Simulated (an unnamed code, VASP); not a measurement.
## Two plane-wave programs on ScAl3

Contents of INCAR:

```
SYSTEM = ScAl3
ALGO = Fast
EDIFF = 1E-7
ENCUT = 520
GGA = PE
ISIF = 2
ISMEAR = 0
LASPH = .TRUE.
LCHARG = .TRUE.
LELF = .TRUE.
LREAL = .FALSE.
LVHAR = .TRUE.
LWAVE = .FALSE.
NBANDS = 18
NELM = 80
PREC = Accurate
SIGMA = 0.15
```

The input KPOINTS:

```
k-points
0
G
  12 12 12
  0 0 0
```

File POSCAR:

```
ScAl3
1.0
    4.1258572498      0.0000000000      0.0000000000
    0.0000000000      4.0848039438      0.0000000000
    0.0000000000      0.0000000000      4.1053305968
Sc Al
1 3
Direct
    0.0000000000      0.0000000000      0.0000000000
    0.5000000000      0.0000000000      0.5000000000
    0.0000000000      0.5000000000      0.5000000000
    0.5000000000      0.5000000000      0.0000000000
```

Input for the unnamed code:

```yaml
crystal:
  lattice:
    - [4.1258572498, 0.0, 0.0]
    - [0.0, 4.0848039438, 0.0]
    - [0.0, 0.0, 4.1053305968]
  atoms:
    - { symbol: Sc, position: [0.0, 0.0, 0.0] }
    - { symbol: Al, position: [0.5, 0.0, 0.5] }
    - { symbol: Al, position: [0.0, 0.5, 0.5] }
    - { symbol: Al, position: [0.5, 0.5, 0.0] }
basis:
  ecutwfc: 420
kpoints:
  mp_grid: { grid: [12, 12, 12] }
hamiltonian:
  xc: pbe
scf:
  occupations: { method: gaussian, width: 0.15 }
output:
  forces: true
  stress: true
  eigenvalues: true
```

Change from the starting cell: strain +0.0050 x Voigt [1, -1, 0, 0, 0, 0], atoms carried along.

Alike in both runs: task single point; functional PBE; k mesh 12 × 12 × 12; occupations gaussian, width 0.15 eV; no spin polarisation.

|  | VASP | unnamed code |
| --- | --- | --- |
| version | VASP 6.6.1 | unnamed code |
| potentials or method | VASP PAW PBE potentials, release 64 (Sc_sv, Al) | scalar-relativistic, plane waves, PAW |
| plane-wave cutoff (eV) | 520 | 420 |
| valence electrons in the cell | 20 | 20 |

The unnamed code gave:

* gap on the k mesh at the Fermi level (eV): none
* pressure (GPa): 0.0
* traceless stress, the component that is largest in VASP (GPa): -0.70

Task: Which values does VASP return?

Result: gap on the k mesh at the Fermi level (eV): none; pressure (GPa): 0.1; traceless stress, the component that is largest in VASP (GPa): -0.71.

A gap of «none» marks a metal or a gap that the smearing closes.

Cost of the runs:

- unnamed code: 15 s of wall time on 1 thread of an Arm Neoverse V2, started by `dft run input.yaml --threads 1 --pin off --max-ram 2560MiB --backend cpu --events-out ev --progress --plain --runs-dir out`.

Each time is that of a single run on a host shared with other jobs, which can slow it. A time includes anything else that the run computed. The unnamed code was a development build.
